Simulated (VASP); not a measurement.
Input of a VASP 6.6.1 run:

Contents of INCAR:

```
SYSTEM = In3P
PREC = Accurate
ENCUT = 520
EDIFF = 1E-6
ISMEAR = 0
SIGMA = 0.1
LREAL = .FALSE.
LASPH = .TRUE.
NELM = 60
ALGO = Normal
ISIF = 2
LWAVE = .FALSE.
LCHARG = .FALSE.
GGA = PE
NBANDS = 30
```

KPOINTS

```
Automatic mesh
0
G
  12 12 16
  0 0 0
```

POSCAR

```
In3P
1.0
    6.2193518967      0.0000000000      0.0000000000
   -3.1096759483      5.3861167376      0.0000000000
    0.0000000000      0.0000000000      2.9888159447
In P
3 1
Direct
    0.5000000000      0.0000000000      0.0000000000
    0.0000000000      0.5000000000      0.0000000000
    0.5000000000      0.5000000000      0.0000000000
    0.0000000000      0.0000000000      0.5000000000
```

Potentials or basis: VASP PAW PBE potentials, release 64 (In_d, P).

Command:

```bash
$ cat potpaw_PBE.64/In_d/POTCAR potpaw_PBE.64/P/POTCAR > POTCAR
$ mpirun -np 1 vasp_std > vasp.out
```

Problem. Estimate the band gap on the k mesh.

Solution. Zero (bands 22 and 23 overlap by 3.35 eV).

Problem. Estimate the pressure.

Solution. 0.0 GPa.

Caveat: spin-orbit coupling is left out, which moves the levels of the heavy elements.

Cost: the PBE single point behind this (4 atoms in its input) took 2.4 min of wall time on one MPI rank of Intel Xeon 6975P-C (Granite Rapids). The host was shared with other jobs.
